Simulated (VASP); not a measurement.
# CdS (F-43m) in VASP: a series of runs

Runs on CdS. Level: LDA. Tasks: single point, relaxation of volume and atoms at fixed shape.

Program: VASP 6.6.1. These are calculated values, not measurements. Logs are shortened: lines on timing, memory, paths and dates and some standing lists are left out, and cuts for length are marked.

## (1) The cell of the first run

The structure is cubic, space group F-43m (No. 216). Conventional cell: a = 5.757 Å, b = 5.757 Å, c = 5.757 Å, α = 90.00°, β = 90.00°, γ = 90.00°. Cd (site symmetry -43m) has 4 S at 2.49 Å within 3.3 Å. Within 3.3 Å of S (site symmetry -43m) lie 4 Cd at 2.49 Å.

## (2) Single point, LDA

Input file INCAR:

```
  PREC = Accurate
  ENCUT = 500
  EDIFF = 1E-6
  ISMEAR = 0
  SIGMA = 0.01
  LREAL = F
  LASPH = T
  NELM = 120
  ALGO = Normal
  ISIF = 2
  LWAVE = F
  LCHARG = F
  GGA = CA
  NBANDS = 16
  GGA_COMPAT = F
```

Input file KPOINTS:

```
Automatic mesh
0
Gamma
  6 6 6
```

Input file POSCAR:

```
CdS
1.0
    0.0000000000      2.8783897817      2.8783897817
    2.8783897817      0.0000000000      2.8783897817
    2.8783897817      2.8783897817      0.0000000000
Cd S
1 1
Direct
    0.0000000000      0.0000000000      0.0000000000
    0.2500000000      0.2500000000      0.2500000000
```

Potentials or basis: VASP PAW LDA potentials, release 64 (Cd, S).

On the command line:

```
$ cat potpaw_LDA.64/Cd/POTCAR potpaw_LDA.64/S/POTCAR > POTCAR
$ mpirun -np 1 vasp_std > vasp.out
```

OUTCAR:

```text
PREC = Accurate
   ENCUT = 500
   EDIFF = 1E-6
   ISMEAR = 0
   LREAL = F
   LASPH = T
   NELM = 120
   ISIF = 2
   GGA = CA

 ion  position               nearest neighbor table
   1  0.000  0.000  0.000-   2 2.49   2 2.49   2 2.49   2 2.49
   2  0.250  0.250  0.250-   1 2.49   1 2.49   1 2.49   1 2.49

  LATTYP: Found a face centered cubic cell.
 ALAT       =     5.7567795634

  Lattice vectors:

 A1 = (   0.0000000000,   2.8783897817,   2.8783897817)
 A2 = (   2.8783897817,   0.0000000000,   2.8783897817)
 A3 = (   2.8783897817,   2.8783897817,   0.0000000000)

Analysis of symmetry for initial positions (statically):
=====================================================================
 Subroutine PRICEL returns:
 Original cell was already a primitive cell.

 Routine SETGRP: Setting up the symmetry group for a
 face centered cubic supercell.

 Subroutine GETGRP returns: Found 24 space group operations
 (whereof 24 operations were pure point group operations)
 out of a pool of 48 trial point group operations.

The static configuration has the point symmetry T_d .

Analysis of symmetry for dynamics (positions and initial velocities):
=====================================================================
 Subroutine PRICEL returns:
 Original cell was already a primitive cell.

 Routine SETGRP: Setting up the symmetry group for a
 face centered cubic supercell.

 Subroutine GETGRP returns: Found 24 space group operations
 (whereof 24 operations were pure point group operations)
 out of a pool of 48 trial point group operations.

The dynamic configuration has the point symmetry T_d .

 Subroutine INISYM returns: Found 24 space group operations
 (whereof 24 operations are pure point group operations),
 and found     1 'primitive' translations

----------------------------------------------------------------------------------------

                                     Primitive cell

  volume of cell :      47.6957

  direct lattice vectors                    reciprocal lattice vectors
     0.000000000  2.878389782  2.878389782    -0.173708232  0.173708232  0.173708232
     2.878389782  0.000000000  2.878389782     0.173708232 -0.173708232  0.173708232
     2.878389782  2.878389782  0.000000000     0.173708232  0.173708232 -0.173708232

  length of vectors
     4.070657867  4.070657867  4.070657867     0.300871484  0.300871484  0.300871484

  position of ions in fractional coordinates (direct lattice)
     0.000000000  0.000000000  0.000000000
     0.250000000  0.250000000  0.250000000

  ion indices of the primitive-cell ions
   primitive index   ion index
                 1           1
                 2           2

----------------------------------------------------------------------------------------

 KPOINTS: Automatic mesh

Automatic generation of k-mesh.
 Grid dimensions read from file:
 generate k-points for:    6    6    6

 Generating k-lattice:

  Cartesian coordinates                     Fractional coordinates (reciprocal lattice)
    -0.028951372  0.028951372  0.028951372     0.166666667  0.000000000  0.000000000
     0.028951372 -0.028951372  0.028951372     0.000000000  0.166666667  0.000000000
     0.028951372  0.028951372 -0.028951372     0.000000000  0.000000000  0.166666667

  Length of vectors
     0.050145247  0.050145247  0.050145247

  Shift w.r.t. Gamma in fractional coordinates (k-lattice)
     0.000000000  0.000000000  0.000000000

 Subroutine IBZKPT returns following result:
 ===========================================

 Found     16 irreducible k-points:

 Following reciprocal coordinates:
            Coordinates               Weight
  0.000000  0.000000  0.000000      1.000000
  0.166667  0.000000  0.000000      8.000000
  0.333333  0.000000  0.000000      8.000000
  0.500000  0.000000  0.000000      4.000000
  0.166667  0.166667  0.000000      6.000000
  0.333333  0.166667  0.000000     24.000000
[... 8 lines left out ...]
 -0.333333  0.333333  0.166667     24.000000
 -0.333333  0.500000  0.166667     12.000000
   k-points           NKPTS =     16   k-points in BZ     NKDIM =     16   number of bands    NBANDS=     16
   number of dos      NEDOS =    301   number of ions     NIONS =      2
   total plane-waves  NPLWV =  27000
   dimension x,y,z NGX =    30 NGY =   30 NGZ =   30
   dimension x,y,z NGXF=    60 NGYF=   60 NGZF=   60
   ions per type =               1   1
   NGX,Y,Z   is equivalent  to a cutoff of  12.25, 12.25, 12.25 a.u.
   NGXF,Y,Z  is equivalent  to a cutoff of  24.50, 24.50, 24.50 a.u.
 SYSTEM =  unknown system
   PREC   = accura    normal or accurate (medium, high low for compatibility)
   ISTART =      0    job   : 0-new  1-cont  2-samecut
   ICHARG =      2    charge: 1-file 2-atom 10-const
   ISPIN  =      1    spin polarized calculation?
   LNONCOLLINEAR =      F non collinear calculations
   LSORBIT =      F    spin-orbit coupling
   LASPH  =      T    aspherical Exc in radial PAW
   ENCUT  =  500.0 eV  36.75 Ry    6.06 a.u.   7.42  7.42  7.42*2*pi/ulx,y,z
   NELM   =    120;   NELMIN=  2; NELMDL= -5     # of ELM steps
   EDIFF  = 0.1E-05   stopping-criterion for ELM
   LREAL  =      F    real-space projection
   EDIFFG = 0.1E-04   stopping-criterion for IOM
   NSW    =      0    number of steps for IOM
   IBRION =     -1    ionic relax: 0-MD 1-quasi-New 2-CG
   NFREE  =      0    steps in history (QN), initial steepest desc. (CG)
   ISIF   =      2    stress and relaxation
   ISYM   =      2    0-nonsym 1-usesym 2-fastsym
   POTIM  = 0.5000    time-step for ionic-motion
   TEBEG  =    0.0;   TEEND  =   0.0 temperature during run
   PSTRESS=    0.0 pullay stress
   NELECT =      18.0000    total number of electrons
   NUPDOWN=      -1.0000    fix difference up-down
   EMIN   =  10.00;   EMAX   =-10.00  energy-range for DOS
   EFERMI =   0.00;   METHOD = LEGACY
   ISMEAR =     0;   SIGMA  =   0.01  broadening in eV -4-tet -1-fermi 0-gaus
   EFERMI_NEDOS =   21; number of points for ismear=-14 and -15
   IALGO  =     38    algorithm
   IMIX   =      4    mixing-type and parameters
     AMIX     =   0.40;   BMIX     =  1.00
     AMIX_MAG =   1.60;   BMIX_MAG =  1.00
  volume/ion in A,a.u.               =      23.85       160.93
  Fermi-wavevector in a.u.,A,eV,Ry     =   1.183058  2.235656 19.043073  1.399626
  Thomas-Fermi vector in A             =   2.319300
   LORBIT       =      0    0 simple, 1 ext, 2 COOP (PROOUT), +10 PAW based schemes
   GGA     = CA    functional components
   LHFCALC =     F    Hartree Fock is set to
   AEXX    =    0.0000 exact exchange contribution
   IVDW    =     0    specifies the selected vdW correction
   LEPSILON=     F    determine dielectric tensor
   LRPA    =     F    only Hartree local field effects (RPA)
 non-spin polarized calculation
 Gauss-broadening in eV      SIGMA  =   0.01
  energy-cutoff  :      500.00
  volume of cell :       47.70
 maximum number of plane-waves:      1243
 NGX is ok and might be reduce to    30

 number of electron      18.0000008 magnetization

 Free energy of the ion-electron system (eV)
  ---------------------------------------------------
  ext. energy  EPLUGINS =         0.00000000
  ---------------------------------------------------
  free energy    TOTEN  =        -7.40369501 eV

  energy without entropy =       -7.40369501  energy(sigma->0) =       -7.40369501

 E-fermi :   1.5875     XC(G=0):  -9.7658

 val. band max:        1.4848087048   @ k =   0.0000   0.0000   0.0000
 cond. band min:       2.4600985547   @ k =   0.0000   0.0000   0.0000
 fundamental gap:      0.9752898499
 Fermi energy:         1.5875205199

 k-point     1 :       0.0000    0.0000    0.0000
  band No.  band energies     occupation
      1     -11.1249      2.00000
      2      -6.4549      2.00000
      3      -6.4549      2.00000
      4      -6.4549      2.00000
      5      -5.9148      2.00000
      6      -5.9148      2.00000
[... 8 lines left out ...]
     15      12.9866      0.00000
     16      12.9866      0.00000

 k-point     2 :       0.1667    0.0000    0.0000
  band No.  band energies     occupation
      1     -11.0048      2.00000
      2      -6.4128      2.00000
      3      -6.4128      2.00000
      4      -6.3553      2.00000
      5      -5.9161      2.00000
      6      -5.9161      2.00000
[... 8 lines left out ...]
     15      12.1101      0.00000
     16      13.1191      0.00000

 k-point     3 :       0.3333    0.0000    0.0000
  band No.  band energies     occupation
      1     -10.7628      2.00000
      2      -6.3444      2.00000
      3      -6.3444      2.00000
      4      -5.9558      2.00000
      5      -5.8966      2.00000
      6      -5.8966      2.00000
[... 8 lines left out ...]
     15      12.5440      0.00000
     16      12.5440      0.00000

 k-point     4 :       0.5000    0.0000    0.0000
  band No.  band energies     occupation
      1     -10.6427      2.00000
      2      -6.3213      2.00000
      3      -6.3213      2.00000
      4      -5.8723      2.00000
      5      -5.8723      2.00000
      6      -5.4931      2.00000
[... 8 lines left out ...]
     15      14.0545      0.00000
     16      14.0545      0.00000

 k-point     5 :       0.1667    0.1667    0.0000
  band No.  band energies     occupation
      1     -10.9652      2.00000
      2      -6.3811      2.00000
      3      -6.3699      2.00000
      4      -6.3699      2.00000
      5      -5.9446      2.00000
      6      -5.8899      2.00000
[... 8 lines left out ...]
     15      13.1575      0.00000
     16      14.8665      0.00000

 k-point     6 :       0.3333    0.1667    0.0000
  band No.  band energies     occupation
      1     -10.7650      2.00000
      2      -6.3287      2.00000
      3      -6.2877      2.00000
      4      -6.1317      2.00000
      5      -5.8969      2.00000
      6      -5.8675      2.00000
[... 8 lines left out ...]
     15      13.3514      0.00000
     16      14.3590      0.00000

 k-point     7 :       0.5000    0.1667    0.0000
  band No.  band energies     occupation
      1     -10.6068      2.00000
      2      -6.2987      2.00000
      3      -6.2557      2.00000
      4      -5.9558      2.00000
      5      -5.8651      2.00000
      6      -5.4781      2.00000
[... 8 lines left out ...]
     15      14.1153      0.00000
     16      14.2756      0.00000

 k-point     8 :      -0.3333    0.1667    0.0000
  band No.  band energies     occupation
      1     -10.6459      2.00000
      2      -6.2991      2.00000
      3      -6.2837      2.00000
      4      -5.9272      2.00000
      5      -5.9139      2.00000
      6      -5.6227      2.00000
[... 8 lines left out ...]
     15      13.4939      0.00000
     16      14.3861      0.00000

 k-point     9 :      -0.1667    0.1667    0.0000
  band No.  band energies     occupation
      1     -10.8444      2.00000
      2      -6.3622      2.00000
      3      -6.3401      2.00000
      4      -6.1816      2.00000
      5      -5.9386      2.00000
      6      -5.8746      2.00000
[... 8 lines left out ...]
     15      12.7827      0.00000
     16      14.8042      0.00000

 k-point    10 :       0.3333    0.3333    0.0000
  band No.  band energies     occupation
      1     -10.6479      2.00000
      2      -6.2283      2.00000
      3      -6.1753      2.00000
      4      -6.1753      2.00000
      5      -5.8399      2.00000
      6      -5.8115      2.00000
[... 8 lines left out ...]
     15      13.5767      0.00000
     16      16.9224      0.00000

 k-point    11 :       0.5000    0.3333    0.0000
  band No.  band energies     occupation
      1     -10.5327      2.00000
      2      -6.2354      2.00000
      3      -6.1235      2.00000
      4      -6.0733      2.00000
      5      -5.8396      2.00000
      6      -5.4456      2.00000
[... 8 lines left out ...]
     15      14.2300      0.00000
     16      15.2384      0.00000

 k-point    12 :      -0.3333    0.3333    0.0000
  band No.  band energies     occupation
      1     -10.5331      2.00000
      2      -6.2599      2.00000
      3      -6.1700      2.00000
      4      -5.9778      2.00000
      5      -5.8906      2.00000
      6      -5.2940      2.00000
[... 8 lines left out ...]
     15      12.8269      0.00000
     16      16.1798      0.00000

 k-point    13 :       0.5000    0.5000    0.0000
  band No.  band energies     occupation
      1     -10.4944      2.00000
      2      -6.2376      2.00000
      3      -6.0622      2.00000
      4      -6.0622      2.00000
      5      -5.8147      2.00000
      6      -5.4260      2.00000
[... 8 lines left out ...]
     15      13.8453      0.00000
     16      15.0029      0.00000

 k-point    14 :       0.5000    0.3333    0.1667
  band No.  band energies     occupation
      1     -10.6089      2.00000
      2      -6.2464      2.00000
      3      -6.2386      2.00000
      4      -6.0341      2.00000
      5      -5.8709      2.00000
      6      -5.6068      2.00000
[... 8 lines left out ...]
     15      14.5176      0.00000
     16      14.7623      0.00000

 k-point    15 :      -0.3333    0.3333    0.1667
  band No.  band energies     occupation
      1     -10.5331      2.00000
      2      -6.2446      2.00000
      3      -6.1926      2.00000
      4      -5.9657      2.00000
      5      -5.8961      2.00000
      6      -5.2900      2.00000
[... 8 lines left out ...]
     15      13.9143      0.00000
     16      14.8860      0.00000

 k-point    16 :      -0.3333    0.5000    0.1667
  band No.  band energies     occupation
      1     -10.4960      2.00000
      2      -6.2112      2.00000
      3      -6.1499      2.00000
      4      -6.0063      2.00000
      5      -5.8683      2.00000
      6      -5.2544      2.00000
[... 8 lines left out ...]
     15      14.7522      0.00000
     16      14.7603      0.00000

------------------------ aborting loop because EDIFF is reached ----------------------------------------

  FORCE on cell =-STRESS in cart. coord.  units (eV):
  Direction    XX          YY          ZZ          XY          YZ          ZX
  --------------------------------------------------------------------------------------
  -------------------------------------------------------------------------------------
  Total        0.1639523      0.1639523      0.1639523     -0.0000000     -0.0000000      0.0000000
  in kB        5.5074323      5.5074323      5.5074323     -0.0000000     -0.0000000      0.0000000
  external PRESSURE =       5.5074323 kB  Pullay stress =       0.0000000 kB

 VOLUME and BASIS-vectors are now :
 -----------------------------------------------------------------------------
  energy-cutoff  :      500.00
  volume of cell :       47.70
      direct lattice vectors                 reciprocal lattice vectors
     0.000000000  2.878389782  2.878389782    -0.173708232  0.173708232  0.173708232
     2.878389782  0.000000000  2.878389782     0.173708232 -0.173708232  0.173708232
     2.878389782  2.878389782  0.000000000     0.173708232  0.173708232 -0.173708232

 POSITION                                       TOTAL-FORCE (eV/Angst)
 -----------------------------------------------------------------------------------
      0.00000      0.00000      0.00000         0.000000      0.000000      0.000000
      1.43919      1.43919      1.43919        -0.000000     -0.000000     -0.000000
 -----------------------------------------------------------------------------------
    total drift:                               -0.000000     -0.000000     -0.000000

  FREE ENERGIE OF THE ION-ELECTRON SYSTEM (eV)
  ---------------------------------------------------
  free  energy   TOTEN  =        -7.4036950051 eV

  energy  without entropy=       -7.4036950051  energy(sigma->0) =       -7.40369501
```

It took 16 s on 1 thread of Intel Xeon 8481C, shared host; peak memory 0.15 GiB.

Results:

- Free energy: -7.4037 eV
- Pressure: 0.6 GPa
- Band gap on the k mesh: 0.98 eV

[end of part 1 of 2]
